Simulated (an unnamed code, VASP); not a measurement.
TlCl: VASP beside the unnamed code

```
CELL_PARAMETERS angstrom
3.83389 0.00000 0.00000
0.00000 3.83389 0.00000
0.00000 0.00000 3.83389
ATOMIC_POSITIONS crystal
Tl 0.00000 0.00000 0.00000
Cl 0.50000 0.50000 0.50000
```

Alike in both runs: task single point; functional HSE06; k mesh 4 × 4 × 4; occupations fermi-dirac, width 0.05 eV; no spin polarisation.

|  | VASP | unnamed code |
| --- | --- | --- |
| version | VASP 6.6.1 | unnamed-code development build |
| potentials or method | VASP PAW PBE potentials, release 64 (Tl_d, Cl), cutoff 400 eV | plane waves |
| valence electrons in the cell | 20 | 28 |

|  | VASP | unnamed code | unnamed code less VASP |
| --- | --- | --- | --- |
| gap on the k mesh at the Fermi level (eV) | 2.84 | 2.84 | -0.001 |

VASP's potentials hold 20 valence electrons a cell and the unnamed code's 28, so a difference there can come from the potentials and not from the codes.

Spin-orbit coupling is off throughout.

Launch command: `mpirun -np 1 vasp_std > vasp.out`.
